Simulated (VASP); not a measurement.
Input of a VASP 6.6.1 run:

Contents of POSCAR:

```
V
1.0
   -1.4921253509      1.4921253509      1.4921253509
    1.4921253509     -1.4921253509      1.4921253509
    1.4921253509      1.4921253509     -1.4921253509
V
1
Direct
    0.0000000000      0.0000000000      0.0000000000
```

The input INCAR.step1:

```
PREC = Accurate ; ENCUT = 550
ISMEAR = 0 ; SIGMA = 0.1
LREAL = False ; LASPH = True
NELM = 120 ; NBANDS = 12
GGA = PE ; ALGO = Normal
EDIFF = 1E-5 ; LWAVE = True
LCHARG = False ; GGA_COMPAT = False
```

INCAR.step2

```
PREC = Accurate ; ENCUT = 550
EDIFF = 1E-6 ; ISMEAR = 0
SIGMA = 0.1 ; LREAL = False
LASPH = True ; NELM = 120
ALGO = Normal ; ISIF = 2
LWAVE = False ; LCHARG = False
METAGGA = R2SCAN ; LMIXTAU = True
NBANDS = 12 ; ISTART = 1
GGA_COMPAT = False
```

Contents of KPOINTS:

```
Automatic mesh
0
Gamma
  20 20 20
```

Potentials or basis: VASP PAW PBE potentials, release 64 (V_sv).

Launch:

```console
$ cat potpaw_PBE.64/V_sv/POTCAR > POTCAR
$ cp INCAR.step1 INCAR
$ mpirun -np 1 vasp_std > vasp.out
$ cp INCAR.step2 INCAR
$ mpirun -np 1 vasp_std > vasp.out
```

(1) What does it give for the band gap on the k mesh?

(2) Predict the pressure.

Answers

(1) zero (an odd number of electrons rules out a gap without spin polarisation).

(2) 0.3 GPa.

Caveat: the PAW data sets were made with another functional, which shifts forces and pressure a little.

Run time: the r2SCAN single point behind this took 2.1 min of wall time on one MPI rank of AMD EPYC (Zen 3). The host was shared with other jobs, which can slow a run.
